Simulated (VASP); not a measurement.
# Ba (Im-3m) in VASP: single point with PBEsol

Aim: the single point of Ba with PBEsol.

Everything below comes from runs of VASP 6.6.1. Logs are shortened: lines on timing, memory, paths and dates and some standing lists are left out, and cuts for length are marked.

**1. The cell of the first run**

It takes space group Im-3m (No. 229, cubic). Conventional cell: a = 4.887 Å, b = 4.887 Å, c = 4.887 Å, α = 90.00°, β = 90.00°, γ = 90.00°. Ba (site symmetry m-3m) has 14 Ba at 4.23 to 4.89 Å within 5.6 Å.

**2. Single point, PBEsol**

Input file INCAR:

```
  ALGO = Normal
  EDIFF = 1E-6
  ENCUT = 500
  GGA = PS
  GGA_COMPAT = False
  ISIF = 2
  ISMEAR = -1
  LASPH = True
  LCHARG = False
  LREAL = False
  LWAVE = False
  NBANDS = 11
  NELM = 120
  PREC = Accurate
  SIGMA = 0.1
```

Input file KPOINTS:

```
k-points
0
Gamma
  6 6 6
```

Input file POSCAR:

```
Ba
1.0
    4.2324123118     -0.0000000234     -0.0000000406
   -1.4108040818      3.9903566031     -0.0000000406
   -1.4108040818     -1.9951782430      3.4557502223
Ba
1
Direct
    0.0000000000      0.0000000000      0.0000000000
```

Potentials or basis: VASP PAW PBE potentials, release 64 (Ba_sv).

Run with:

```console
cat potpaw_PBE.64/Ba_sv/POTCAR > POTCAR
mpirun -np 1 vasp_std > vasp.out
```

OUTCAR:

```text
EDIFF = 1E-6
   ENCUT = 500
   GGA = PS
   ISIF = 2
   ISMEAR = -1
   LASPH = True
   LREAL = False
   NELM = 120
   PREC = Accurate

 ion  position               nearest neighbor table
   1  0.000  0.000  0.000-

  LATTYP: Found a body centered cubic cell.
 ALAT       =     4.8871687751

  Lattice vectors:

 A1 = (   4.2324123118,  -0.0000000234,  -0.0000000406)
 A2 = (  -1.4108040818,   3.9903566031,  -0.0000000406)
 A3 = (  -1.4108040818,  -1.9951782430,   3.4557502223)

Analysis of symmetry for initial positions (statically):
=====================================================================
 Subroutine PRICEL returns:
 Original cell was already a primitive cell.

 Routine SETGRP: Setting up the symmetry group for a
 body centered cubic supercell.

 Subroutine GETGRP returns: Found 48 space group operations
 (whereof 48 operations were pure point group operations)
 out of a pool of 48 trial point group operations.

The static configuration has the point symmetry O_h .

Analysis of symmetry for dynamics (positions and initial velocities):
=====================================================================
 Subroutine PRICEL returns:
 Original cell was already a primitive cell.

 Routine SETGRP: Setting up the symmetry group for a
 body centered cubic supercell.

 Subroutine GETGRP returns: Found 48 space group operations
 (whereof 48 operations were pure point group operations)
 out of a pool of 48 trial point group operations.

The dynamic configuration has the point symmetry O_h .

 Subroutine INISYM returns: Found 48 space group operations
 (whereof 48 operations are pure point group operations),
 and found     1 'primitive' translations

----------------------------------------------------------------------------------------

                                     Primitive cell

  volume of cell :      58.3636

  direct lattice vectors                    reciprocal lattice vectors
     4.232412312 -0.000000023 -0.000000041     0.236271879  0.083534724  0.144686381
    -1.410804082  3.990356603 -0.000000041     0.000000003  0.250604171  0.144686381
    -1.410804082 -1.995178243  3.455750222     0.000000003  0.000000004  0.289372769

  length of vectors
     4.232412312  4.232412312  4.232412312     0.289372769  0.289372769  0.289372769

  position of ions in fractional coordinates (direct lattice)
     0.000000000  0.000000000  0.000000000
[... 70 lines left out ...]
   NSW    =      0    number of steps for IOM
   IBRION =     -1    ionic relax: 0-MD 1-quasi-New 2-CG
   NFREE  =      0    steps in history (QN), initial steepest desc. (CG)
   ISIF   =      2    stress and relaxation
   ISYM   =      2    0-nonsym 1-usesym 2-fastsym
   POTIM  = 0.5000    time-step for ionic-motion
   TEBEG  =    0.0;   TEEND  =   0.0 temperature during run
   PSTRESS=    0.0 pullay stress
   NELECT =      10.0000    total number of electrons
   NUPDOWN=      -1.0000    fix difference up-down
   EMIN   =  10.00;   EMAX   =-10.00  energy-range for DOS
   EFERMI =   0.00;   METHOD = LEGACY
   ISMEAR =    -1;   SIGMA  =   0.10  broadening in eV -4-tet -1-fermi 0-gaus
   EFERMI_NEDOS =   21; number of points for ismear=-14 and -15
   IALGO  =     38    algorithm
   IMIX   =      4    mixing-type and parameters
     AMIX     =   0.40;   BMIX     =  1.00
     AMIX_MAG =   1.60;   BMIX_MAG =  1.00
  volume/ion in A,a.u.               =      58.36       393.86
  Fermi-wavevector in a.u.,A,eV,Ry     =   0.909273  1.718276 11.248982  0.826777
  Thomas-Fermi vector in A             =   2.033298
   LORBIT       =      0    0 simple, 1 ext, 2 COOP (PROOUT), +10 PAW based schemes
   GGA     = PS    functional components
   LHFCALC =     F    Hartree Fock is set to
   AEXX    =    0.0000 exact exchange contribution
   IVDW    =     0    specifies the selected vdW correction
   LEPSILON=     F    determine dielectric tensor
   LRPA    =     F    only Hartree local field effects (RPA)
 non-spin polarized calculation
  energy-cutoff  :      500.00
  volume of cell :       58.36
 maximum number of plane-waves:      1499
   NGX = 15   NGY = 15   NGZ = 15

 number of electron      10.0000001 magnetization

 Free energy of the ion-electron system (eV)
  ---------------------------------------------------
  ext. energy  EPLUGINS =         0.00000000
  ---------------------------------------------------
  free energy    TOTEN  =        -2.16412174 eV

  energy without entropy =       -2.11362969  energy(sigma->0) =       -2.13887571

 E-fermi :   1.8218     XC(G=0):  -7.7588

 val. band max:        1.7650288965   @ k =  -0.3333   0.3333   0.3333
 cond. band min:       1.8695219253   @ k =   0.3333   0.3333   0.0000
 fundamental gap:      0.1044930288
 Fermi energy:         1.8218203794

 k-point     1 :       0.0000    0.0000    0.0000
  band No.  band energies     occupation
      1     -26.9383      2.00000
      2     -11.8196      2.00000
      3     -11.8196      2.00000
      4     -11.8196      2.00000
      5      -1.0100      2.00000
      6       3.6892      0.00000
      7       3.6892      0.00000
      8       3.6892      0.00000
      9       5.2311      0.00000
     10       5.2311      0.00000
     11       8.9541      0.00000
[... 197 lines left out ...]
 k-point    16 :       0.5000    0.5000    0.5000
  band No.  band energies     occupation
      1     -26.8327      2.00000
      2     -12.2276      2.00000
      3     -12.2276      2.00000
      4     -12.2276      2.00000
      5       1.1419      1.99777
      6       1.1419      1.99777
      7       6.5198      0.00000
      8       6.5198      0.00000
      9       6.5198      0.00000
     10       6.8966      0.00000
     11       6.8966      0.00000

------------------------ aborting loop because EDIFF is reached ----------------------------------------

  FORCE on cell =-STRESS in cart. coord.  units (eV):
  Direction    XX          YY          ZZ          XY          YZ          ZX
  --------------------------------------------------------------------------------------
  -------------------------------------------------------------------------------------
  Total        0.0448145      0.0448145      0.0448145      0.0000000     -0.0000000      0.0000000
  in kB        1.2302321      1.2302321      1.2302321      0.0000000     -0.0000000      0.0000000
  external PRESSURE =       1.2302321 kB  Pullay stress =       0.0000000 kB

 VOLUME and BASIS-vectors are now :
 -----------------------------------------------------------------------------
  energy-cutoff  :      500.00
  volume of cell :       58.36
      direct lattice vectors                 reciprocal lattice vectors
     4.232412312 -0.000000023 -0.000000041     0.236271879  0.083534724  0.144686381
    -1.410804082  3.990356603 -0.000000041     0.000000003  0.250604171  0.144686381
    -1.410804082 -1.995178243  3.455750222     0.000000003  0.000000004  0.289372769

 POSITION                                       TOTAL-FORCE (eV/Angst)
 -----------------------------------------------------------------------------------
      0.00000      0.00000      0.00000        -0.000000     -0.000000     -0.000000
 -----------------------------------------------------------------------------------
    total drift:                                0.000000     -0.000000      0.000000

  FREE ENERGIE OF THE ION-ELECTRON SYSTEM (eV)
  ---------------------------------------------------
  free  energy   TOTEN  =        -2.1641217369 eV

  energy  without entropy=       -2.1136296874  energy(sigma->0) =       -2.13887571
```

OSZICAR:

```text
N       E                     dE             d eps       ncg     rms          rms(c)
DAV:   1     0.505425467566E+02    0.50543E+02   -0.42434E+03   352   0.736E+02
DAV:   2     0.248916279435E+00   -0.50294E+02   -0.48948E+02   423   0.138E+02
DAV:   3    -0.210715198591E+01   -0.23561E+01   -0.23253E+01   439   0.285E+01
DAV:   4    -0.216568367996E+01   -0.58532E-01   -0.58321E-01   477   0.411E+00
DAV:   5    -0.216697605972E+01   -0.12924E-02   -0.12923E-02   411   0.514E-01    0.175E+00
DAV:   6    -0.216501394669E+01    0.19621E-02   -0.43480E-03   483   0.564E-01    0.103E+00
DAV:   7    -0.216401646475E+01    0.99748E-03   -0.61309E-03   448   0.723E-01    0.494E-02
DAV:   8    -0.216411680166E+01   -0.10034E-03   -0.20415E-04   510   0.905E-02    0.253E-02
DAV:   9    -0.216412172371E+01   -0.49221E-05   -0.64550E-06   424   0.230E-02    0.348E-03
DAV:  10    -0.216412173693E+01   -0.13222E-07   -0.31159E-07   302   0.378E-03
   1 F= -.21641217E+01 E0= -.21388757E+01  d E =-.504920E-01
```

Wall time 8.5 s (1 thread of Intel Xeon 8481C, shared host); peak memory 0.17 GiB.

Results:

```
Free energy            : -2.1641 eV
Pressure               : 0.1 GPa
Band gap on the k mesh : zero (bands 5 and 6 overlap by 0.73 eV)
```

Caveat: the PAW data sets were made with another functional, which shifts forces and pressure a little; spin-orbit coupling is left out, which moves the levels of the heavy elements.

The gap in the log of VASP goes by the Fermi energy; the results here count the filled bands.